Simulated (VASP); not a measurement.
Wanted: the native input for a VASP 6.6.1 run.

| Item | Value |
| --- | --- |
| Task | single point |
| Functional | PBE |
| Dispersion | D3(BJ) |
| Potentials or basis | VASP PAW PBE potentials, release 64 (C, N, H) |
| Cutoff | 520 eV |
| k mesh | 1 × 1 × 1 |
| Occupations | fermi-dirac, width 0.02 eV |
| Spin | no spin polarisation |
| Dipole correction | no |
| Further INCAR settings | LREAL = Auto; ALGO = Normal; EDIFF = 1e-06; NBANDS = 72 |

The structure of H3C2N lies in POSCAR:

```
H3C2N
1.0
    8.7876200000      0.0000000000      0.0000000000
    0.0000000000      8.7876200000      0.0000000000
    0.0000000000      0.0000000000      8.7876200000
C N H
12 6 18
Direct
    0.2354448645      0.0013655575      1.0051413238
    0.3460322590      0.0961466245      0.9095409223
    0.2955862907      0.5522541940      0.5350026515
    0.1885607252      0.6580507578      0.5998552509
    0.8999592609      0.0953955679      0.6170385155
    0.9729141679      0.1797870186      0.7460381764
    0.9104399143      0.8991057875      0.2040256634
    0.7488603285      0.8346628552      0.2085433826
    0.3620661795      0.5374720345     -0.0052915351
    0.2325202956      0.5578188406      0.0950314192
    0.8136901687      0.4591345552      0.0455185818
    0.8593339266      0.3636479502      0.1762365692
    0.4319030636      0.1722650729      0.8372118958
    0.1015291968      0.7319387957      0.6638771362
    1.0155764587      0.2632111994      0.8433910433
    0.6218634852      0.8005808171      0.1776021266
    0.1164820509      0.5768114689      0.1566749586
    0.9340754379      0.2848325258      0.2557575316
    0.1146157890     -0.0460875641      0.9493127832
    0.2939362421     -0.0885564009      1.0620736900
    0.1845550900      0.0868608338      1.0733622983
    0.2726790644      0.5032761999      0.4206827332
    0.4146629008      0.5992293704      0.5566353575
    0.3010599002      0.4608984002      0.6186658048
    0.8807617990     -0.0250693589      0.6178009518
    0.7910788131      0.1641855246      0.5927315929
    0.9763622005      0.1145019926      0.5205049831
    0.9450909347      0.9378079617      0.3157282632
    1.0015112169      0.8175137295      0.1597474629
    0.9016889670      1.0004073913      0.1343253350
    0.3597902504      0.6030415516     -0.1197707684
    0.4660306203      0.5658528703      0.0545085017
    0.3854513509      0.4173826360     -0.0450292571
    0.7402004183      0.5504903489      0.0792364713
    0.9245392951      0.4985308878     -0.0015021132
    0.7628003942      0.3991979626     -0.0483407339
```

One way to write it, as run:

INCAR

```
SYSTEM = H3C2N
PREC = Accurate ; ENCUT = 520
EDIFF = 1E-6 ; ISMEAR = -1
SIGMA = 0.02 ; LREAL = Auto
LASPH = .True. ; NELM = 120
ALGO = Normal ; ISIF = 2
LWAVE = .False. ; LCHARG = .True.
GGA = PE ; IVDW = 12
LELF = .True. ; LVHAR = .True.
NBANDS = 72 ; GGA_COMPAT = .False.
```

KPOINTS

```
regular mesh
0
Gamma
  1 1 1
  0 0 0
```

Potentials or basis: VASP PAW PBE potentials, release 64 (C, N, H).

The run is started by

```console
$ cat potpaw_PBE.64/C/POTCAR potpaw_PBE.64/N/POTCAR potpaw_PBE.64/H/POTCAR > POTCAR
$ mpirun -np 1 vasp_gam > vasp.out
```

It gave:

```yaml
Pressure: -2.0 GPa
Largest_force: 3.419 eV/Å
Band_gap_on_the_k_mesh: 5.81 eV
Dispersion_energy_per_atom: -0.036 eV
```

Caveat: the k points lie up to 0.72 Å⁻¹ apart; the atoms stand as in a frame of molecular dynamics.

Wall time 2.4 min on 1 thread of Intel Xeon 8481C, on a shared host, peak memory 0.68 GiB.
